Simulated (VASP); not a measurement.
# CdSe (Fm-3m) in VASP: a series of runs

The runs below take CdSe through single point, with PBE, PBE+D3(BJ), PBE+U.

Program: VASP 6.6.1. These are calculated values, not measurements. Logs are shortened: lines on timing, memory, paths and dates and some standing lists are left out, and cuts for length are marked.

## 1. The cell of the first run

The structure is cubic, space group Fm-3m (No. 225). Conventional cell: a = 5.748 Å, b = 5.748 Å, c = 5.748 Å, α = 90.00°, β = 90.00°, γ = 90.00°. Cd (site symmetry m-3m) has 6 Se at 2.87 Å within 3.8 Å. Se (site symmetry m-3m) has 6 Cd at 2.87 Å within 3.8 Å.

## 2. Single point, PBE

INCAR

```
PREC = Accurate
ENCUT = 520
EDIFF = 1E-7
ISMEAR = 0
SIGMA = 0.1
LREAL = F
LASPH = T
NELM = 60
ALGO = Normal
ISIF = 2
LWAVE = F
LCHARG = T
GGA = PE
LELF = T
LVHAR = T
NBANDS = 16
```

KPOINTS

```
Automatic mesh
0
Gamma
  5 5 5
```

POSCAR

```
CdSe
1.0
    0.0000000000      2.8739580000      2.8739580000
    2.8739580000      0.0000000000      2.8739580000
    2.8739580000      2.8739580000      0.0000000000
Cd Se
1 1
Direct
    0.0000000000      0.0000000000      0.0000000000
    0.5000000000      0.5000000000      0.5000000000
```

Potentials or basis: VASP PAW PBE potentials, release 64 (Cd, Se).

On the command line:

```bash
$ cat potpaw_PBE.64/Cd/POTCAR potpaw_PBE.64/Se/POTCAR > POTCAR
$ mpirun -np 1 vasp_std > vasp.out
```

OUTCAR:

```text
PREC = Accurate
   ENCUT = 520
   EDIFF = 1E-7
   ISMEAR = 0
   LREAL = F
   LASPH = T
   NELM = 60
   ISIF = 2
   GGA = PE

 ion  position               nearest neighbor table
   1  0.000  0.000  0.000-   2 2.87   2 2.87   2 2.87   2 2.87   2 2.87   2 2.87
   2  0.500  0.500  0.500-   1 2.87   1 2.87   1 2.87   1 2.87   1 2.87   1 2.87

  LATTYP: Found a face centered cubic cell.
 ALAT       =     5.7479160000

  Lattice vectors:

 A1 = (   0.0000000000,   2.8739580000,   2.8739580000)
 A2 = (   2.8739580000,   0.0000000000,   2.8739580000)
 A3 = (   2.8739580000,   2.8739580000,   0.0000000000)

Analysis of symmetry for initial positions (statically):
=====================================================================
 Subroutine PRICEL returns:
 Original cell was already a primitive cell.

 Routine SETGRP: Setting up the symmetry group for a
 face centered cubic supercell.

 Subroutine GETGRP returns: Found 48 space group operations
 (whereof 48 operations were pure point group operations)
 out of a pool of 48 trial point group operations.

The static configuration has the point symmetry O_h .

Analysis of symmetry for dynamics (positions and initial velocities):
=====================================================================
 Subroutine PRICEL returns:
 Original cell was already a primitive cell.

 Routine SETGRP: Setting up the symmetry group for a
 face centered cubic supercell.

 Subroutine GETGRP returns: Found 48 space group operations
 (whereof 48 operations were pure point group operations)
 out of a pool of 48 trial point group operations.

The dynamic configuration has the point symmetry O_h .

 Subroutine INISYM returns: Found 48 space group operations
 (whereof 48 operations are pure point group operations),
 and found     1 'primitive' translations

----------------------------------------------------------------------------------------

                                     Primitive cell

  volume of cell :      47.4757

  direct lattice vectors                    reciprocal lattice vectors
     0.000000000  2.873958000  2.873958000    -0.173976098  0.173976098  0.173976098
     2.873958000  0.000000000  2.873958000     0.173976098 -0.173976098  0.173976098
     2.873958000  2.873958000  0.000000000     0.173976098  0.173976098 -0.173976098

  length of vectors
     4.064390381  4.064390381  4.064390381     0.301335442  0.301335442  0.301335442

  position of ions in fractional coordinates (direct lattice)
     0.000000000  0.000000000  0.000000000
     0.500000000  0.500000000  0.500000000

  ion indices of the primitive-cell ions
   primitive index   ion index
                 1           1
                 2           2

----------------------------------------------------------------------------------------

 KPOINTS: Automatic mesh

Automatic generation of k-mesh.
 Grid dimensions read from file:
 generate k-points for:    5    5    5

 Generating k-lattice:

  Cartesian coordinates                     Fractional coordinates (reciprocal lattice)
    -0.034795220  0.034795220  0.034795220     0.200000000  0.000000000  0.000000000
     0.034795220 -0.034795220  0.034795220     0.000000000  0.200000000  0.000000000
     0.034795220  0.034795220 -0.034795220     0.000000000  0.000000000  0.200000000

  Length of vectors
     0.060267088  0.060267088  0.060267088

  Shift w.r.t. Gamma in fractional coordinates (k-lattice)
     0.000000000  0.000000000  0.000000000

 Subroutine IBZKPT returns following result:
 ===========================================

 Found     10 irreducible k-points:

 Following reciprocal coordinates:
            Coordinates               Weight
  0.000000  0.000000  0.000000      1.000000
  0.200000  0.000000  0.000000      8.000000
  0.400000  0.000000  0.000000      8.000000
  0.200000  0.200000  0.000000      6.000000
  0.400000  0.200000  0.000000     24.000000
 -0.400000  0.200000  0.000000     24.000000
 -0.200000  0.200000  0.000000     12.000000
  0.400000  0.400000  0.000000      6.000000
 -0.400000  0.400000  0.000000     12.000000
 -0.400000  0.400000  0.200000     24.000000
   k-points           NKPTS =     10   k-points in BZ     NKDIM =     10   number of bands    NBANDS=     16
   number of dos      NEDOS =    301   number of ions     NIONS =      2
   total plane-waves  NPLWV =  27000
   dimension x,y,z NGX =    30 NGY =   30 NGZ =   30
   dimension x,y,z NGXF=    60 NGYF=   60 NGZF=   60
   ions per type =               1   1
   NGX,Y,Z   is equivalent  to a cutoff of  12.27, 12.27, 12.27 a.u.
   NGXF,Y,Z  is equivalent  to a cutoff of  24.54, 24.54, 24.54 a.u.
 SYSTEM =  unknown system
   PREC   = accura    normal or accurate (medium, high low for compatibility)
   ISTART =      0    job   : 0-new  1-cont  2-samecut
   ICHARG =      2    charge: 1-file 2-atom 10-const
   ISPIN  =      1    spin polarized calculation?
   LNONCOLLINEAR =      F non collinear calculations
   LSORBIT =      F    spin-orbit coupling
   LASPH  =      T    aspherical Exc in radial PAW
   ENCUT  =  520.0 eV  38.22 Ry    6.18 a.u.   7.56  7.56  7.56*2*pi/ulx,y,z
   NELM   =     60;   NELMIN=  2; NELMDL= -5     # of ELM steps
   EDIFF  = 0.1E-06   stopping-criterion for ELM
   LREAL  =      F    real-space projection
   EDIFFG = 0.1E-05   stopping-criterion for IOM
   NSW    =      0    number of steps for IOM
   IBRION =     -1    ionic relax: 0-MD 1-quasi-New 2-CG
   NFREE  =      0    steps in history (QN), initial steepest desc. (CG)
   ISIF   =      2    stress and relaxation
   ISYM   =      2    0-nonsym 1-usesym 2-fastsym
   POTIM  = 0.5000    time-step for ionic-motion
   TEBEG  =    0.0;   TEEND  =   0.0 temperature during run
   PSTRESS=    0.0 pullay stress
   NELECT =      18.0000    total number of electrons
   NUPDOWN=      -1.0000    fix difference up-down
   EMIN   =  10.00;   EMAX   =-10.00  energy-range for DOS
   EFERMI =   0.00;   METHOD = LEGACY
   ISMEAR =     0;   SIGMA  =   0.10  broadening in eV -4-tet -1-fermi 0-gaus
   EFERMI_NEDOS =   21; number of points for ismear=-14 and -15
   IALGO  =     38    algorithm
   IMIX   =      4    mixing-type and parameters
     AMIX     =   0.40;   BMIX     =  1.00
     AMIX_MAG =   1.60;   BMIX_MAG =  1.00
  volume/ion in A,a.u.               =      23.74       160.19
  Fermi-wavevector in a.u.,A,eV,Ry     =   1.184882  2.239103 19.101849  1.403946
  Thomas-Fermi vector in A             =   2.321088
   LORBIT       =      0    0 simple, 1 ext, 2 COOP (PROOUT), +10 PAW based schemes
   GGA     = PE    functional components
   LHFCALC =     F    Hartree Fock is set to
   AEXX    =    0.0000 exact exchange contribution
   IVDW    =     0    specifies the selected vdW correction
   LEPSILON=     F    determine dielectric tensor
   LRPA    =     F    only Hartree local field effects (RPA)
 non-spin polarized calculation
 Gauss-broadening in eV      SIGMA  =   0.10
  energy-cutoff  :      520.00
  volume of cell :       47.48
 maximum number of plane-waves:      1296
 NGX is ok and might be reduce to    30
   NGX = 15   NGY = 15   NGZ = 15

 number of electron      18.0000008 magnetization

 Free energy of the ion-electron system (eV)
  ---------------------------------------------------
  ext. energy  EPLUGINS =         0.00000000
  ---------------------------------------------------
  free energy    TOTEN  =        -5.16754111 eV

  energy without entropy =       -5.16018063  energy(sigma->0) =       -5.16386087

 E-fermi :   2.3221     XC(G=0):  -9.9966

 val. band max:        2.2647236815   @ k =  -0.2000   0.2000   0.0000
 cond. band min:       2.3433738671   @ k =   0.4000   0.4000   0.0000
 fundamental gap:      0.0786501855
 Fermi energy:         2.3220880946

 k-point     1 :       0.0000    0.0000    0.0000
  band No.  band energies     occupation
      1     -10.6158      2.00000
      2      -5.6524      2.00000
      3      -5.6524      2.00000
      4      -5.6366      2.00000
      5      -5.6366      2.00000
      6      -5.6366      2.00000
[... 8 lines left out ...]
     15      12.0269      0.00000
     16      12.0269      0.00000

 k-point     2 :       0.2000    0.0000    0.0000
  band No.  band energies     occupation
      1     -10.3456      2.00000
      2      -5.7278      2.00000
      3      -5.7278      2.00000
      4      -5.6613      2.00000
      5      -5.5914      2.00000
      6      -5.5914      2.00000
[... 8 lines left out ...]
     15      12.0492      0.00000
     16      12.0492      0.00000

 k-point     3 :       0.4000    0.0000    0.0000
  band No.  band energies     occupation
      1      -9.8171      2.00000
      2      -5.8480      2.00000
      3      -5.8480      2.00000
      4      -5.7517      2.00000
      5      -5.5139      2.00000
      6      -5.5139      2.00000
[... 8 lines left out ...]
     15      14.2203      0.00000
     16      14.2203      0.00000

 k-point     4 :       0.2000    0.2000    0.0000
  band No.  band energies     occupation
      1     -10.2890      2.00000
      2      -5.7587      2.00000
      3      -5.6723      2.00000
      4      -5.6263      2.00000
      5      -5.5856      2.00000
      6      -5.5856      2.00000
[... 8 lines left out ...]
     15      14.4996      0.00000
     16      14.5925      0.00000

 k-point     5 :       0.4000    0.2000    0.0000
  band No.  band energies     occupation
      1      -9.9175      2.00000
      2      -5.7100      2.00000
      3      -5.7082      2.00000
      4      -5.6951      2.00000
      5      -5.5165      2.00000
      6      -5.5014      2.00000
[... 8 lines left out ...]
     15      15.0736      0.00000
     16      15.3915      0.00000

 k-point     6 :      -0.4000    0.2000    0.0000
  band No.  band energies     occupation
      1      -9.7246      2.00000
      2      -5.8159      2.00000
      3      -5.7394      2.00000
      4      -5.6533      2.00000
      5      -5.5017      2.00000
      6      -5.4489      2.00000
[... 8 lines left out ...]
     15      14.0227      0.00000
     16      14.6062      0.00000

 k-point     7 :      -0.2000    0.2000    0.0000
  band No.  band energies     occupation
      1     -10.0175      2.00000
      2      -5.8166      2.00000
      3      -5.7580      2.00000
      4      -5.6587      2.00000
      5      -5.5662      2.00000
      6      -5.5030      2.00000
[... 8 lines left out ...]
     15      13.9278      0.00000
     16      15.0598      0.00000

 k-point     8 :       0.4000    0.4000    0.0000
  band No.  band energies     occupation
      1      -9.8865      2.00000
      2      -5.7304      2.00000
      3      -5.5839      2.00000
      4      -5.4740      2.00000
      5      -5.4740      2.00000
      6      -5.2503      2.00000
[... 8 lines left out ...]
     15      15.9860      0.00000
     16      17.4422      0.00000

 k-point     9 :      -0.4000    0.4000    0.0000
  band No.  band energies     occupation
      1      -9.7762      2.00000
      2      -5.7128      2.00000
      3      -5.6648      2.00000
      4      -5.5117      2.00000
      5      -5.4660      2.00000
      6      -5.1070      2.00000
[... 8 lines left out ...]
     15      15.2883      0.00000
     16      17.3026      0.00000

 k-point    10 :      -0.4000    0.4000    0.2000
  band No.  band energies     occupation
      1      -9.7579      2.00000
      2      -5.7494      2.00000
      3      -5.6641      2.00000
      4      -5.6035      2.00000
      5      -5.4736      2.00000
      6      -5.2652      2.00000
[... 8 lines left out ...]
     15      14.3309      0.00000
     16      16.9650      0.00000

------------------------ aborting loop because EDIFF is reached ----------------------------------------

  FORCE on cell =-STRESS in cart. coord.  units (eV):
  Direction    XX          YY          ZZ          XY          YZ          ZX
  --------------------------------------------------------------------------------------
  -------------------------------------------------------------------------------------
  Total        0.0594738      0.0594738      0.0594738      0.0000000     -0.0000000     -0.0000000
  in kB        2.0070808      2.0070808      2.0070808      0.0000000     -0.0000000     -0.0000000
  external PRESSURE =       2.0070808 kB  Pullay stress =       0.0000000 kB

 VOLUME and BASIS-vectors are now :
 -----------------------------------------------------------------------------
  energy-cutoff  :      520.00
  volume of cell :       47.48
      direct lattice vectors                 reciprocal lattice vectors
     0.000000000  2.873958000  2.873958000    -0.173976098  0.173976098  0.173976098
     2.873958000  0.000000000  2.873958000     0.173976098 -0.173976098  0.173976098
     2.873958000  2.873958000  0.000000000     0.173976098  0.173976098 -0.173976098

 POSITION                                       TOTAL-FORCE (eV/Angst)
 -----------------------------------------------------------------------------------
      0.00000      0.00000      0.00000         0.000000      0.000000      0.000000
      2.87396      2.87396      2.87396        -0.000000      0.000000     -0.000000
 -----------------------------------------------------------------------------------
    total drift:                               -0.000000      0.000000      0.000000

  FREE ENERGIE OF THE ION-ELECTRON SYSTEM (eV)
  ---------------------------------------------------
  free  energy   TOTEN  =        -5.1675411078 eV

  energy  without entropy=       -5.1601806261  energy(sigma->0) =       -5.16386087
```

It took 8.7 s on 1 thread of Intel Xeon 6975P-C, shared host; peak memory 0.16 GiB.

Results:

```yaml
Free_energy: -5.1675 eV
Pressure: 0.2 GPa
Band_gap_on_the_k_mesh: 0.08 eV, indirect (least direct gap 0.68 eV)
```

## 3. Single point, PBE

This run uses another cell than the first one, of 34.42 Å³/atom, 1.450 times its volume.

INCAR

```
ALGO = Normal ; EDIFF = 1E-7
ENCUT = 520 ; GGA = PE
ISIF = 2 ; ISMEAR = 1
LASPH = T ; LCHARG = T
LELF = T ; LREAL = F
LVHAR = T ; LWAVE = F
NBANDS = 16 ; NELM = 100
PREC = Accurate ; SIGMA = 0.27
```

KPOINTS

```
k-points
0
Gamma
  4 4 4
```

POSCAR

```
CdSe
1.0
    0.0000000000      3.2528927994      3.2528927994
    3.2528927994      0.0000000000      3.2528927994
    3.2528927994      3.2528927994      0.0000000000
Cd Se
1 1
Direct
    0.0000000000      0.0000000000      0.0000000000
    0.5000000000      0.5000000000      0.5000000000
```

Potentials or basis: VASP PAW PBE potentials, release 64 (Cd, Se).

On the command line:

```bash
$ cat potpaw_PBE.64/Cd/POTCAR potpaw_PBE.64/Se/POTCAR > POTCAR
$ mpirun -np 1 vasp_std > vasp.out
```

Run time: 10 s. Hardware: 1 thread of Intel Xeon 6975P-C, shared host; peak memory 0.2 GiB.

The run converged. Its results:

```
Free energy            : -4.3236 eV
Pressure               : -8.6 GPa
Band gap on the k mesh : zero (band 9 reaches -0.43 eV, above the bottom of band 10 at -0.85 eV)
```

Levels at points of the mesh, in eV from the Fermi level:
```tsv
k point	band 7	band 8	band 9	band 10	band 11	band 12
(0.00, 0.00, 0.00)	-0.88	-0.26	-0.26	-0.26	7.89	7.89
(0.50, 0.00, 0.00)	-3.30	-0.09	-0.09	3.09	3.43	5.14
(0.50, 0.50, 0.00)	-2.24	-1.05	-1.05	-0.51	5.84	7.26
```

Caveat: the k points lie up to 0.42 Å⁻¹ apart.

## 4. Single point, PBE, collinear spin, ferromagnetic start

INCAR

```
SYSTEM = CdSe
ALGO = Normal
EDIFF = 1E-7
ENCUT = 520
GGA = PE
ISIF = 2
ISMEAR = -1
ISPIN = 2
LASPH = .TRUE.
LCHARG = .TRUE.
LELF = .TRUE.
LORBIT = 11
LREAL = .FALSE.
LVHAR = .TRUE.
LWAVE = .FALSE.
MAGMOM = 0.11 0.72
NBANDS = 20
NELM = 150
PREC = Accurate
SIGMA = 0.025851999786435532
```

KPOINTS

```
k-points
0
G
  2 2 2
  0 0 0
```

POSCAR

```
CdSe
1.0
    0.0000000000      2.8739580000      2.8739580000
    2.8739580000      0.0000000000      2.8739580000
    2.8739580000      2.8739580000      0.0000000000
Cd Se
1 1
Direct
    0.0000000000      0.0000000000      0.0000000000
    0.5000000000      0.5000000000      0.5000000000
```

On the command line:

```bash
$ cat potpaw_PBE.64/Cd/POTCAR potpaw_PBE.64/Se/POTCAR > POTCAR
$ mpirun -np 1 vasp_std > vasp.out
```

Run time: 15 s. Hardware: 1 thread of Intel Xeon 6975P-C, shared host; peak memory 0.18 GiB.

The run converged. Its results:

* Free energy: -3.6205 eV
* Pressure: 7.3 GPa
* Net moment: -0.98 μB per cell
* Site moments: Cd -0.10; Se -0.56 μB
* Valence electrons inside the program's atomic spheres: Cd 10.31; Se 3.78

Levels at points of the mesh, in eV from the Fermi level:
Spin up:
| k point | band 5 | band 6 | band 7 | band 8 | band 9 | band 10 | band 11 | band 12 | band 13 | band 14 |
| --- | --- | --- | --- | --- | --- | --- | --- | --- | --- | --- |
| (0.00, 0.00, 0.00) | -7.63 | -7.63 | -0.53 | -0.53 | -0.53 | 0.14 | 8.77 | 8.77 | 8.77 | 9.83 |
| (0.50, 0.00, 0.00) | -7.50 | -7.50 | -4.81 | 0.05 | 0.05 | 3.12 | 5.35 | 5.35 | 6.01 | 11.38 |
| (0.50, 0.50, 0.00) | -7.45 | -6.97 | -3.97 | -1.96 | -1.96 | -0.36 | 5.64 | 9.77 | 10.35 | 10.35 |
Spin down:
| k point | band 8 | band 9 | band 10 | band 11 | band 12 | band 13 |
| --- | --- | --- | --- | --- | --- | --- |
| (0.00, 0.00, 0.00) | -1.20 | -1.20 | -0.06 | 8.40 | 8.40 | 8.40 |
| (0.50, 0.00, 0.00) | -0.61 | -0.61 | 2.88 | 5.15 | 5.15 | 5.67 |
| (0.50, 0.50, 0.00) | -2.54 | -2.54 | -0.46 | 5.33 | 9.37 | 10.10 |

Caveat: the k points lie up to 0.95 Å⁻¹ apart.

(Part 1 of 2 ends here.)
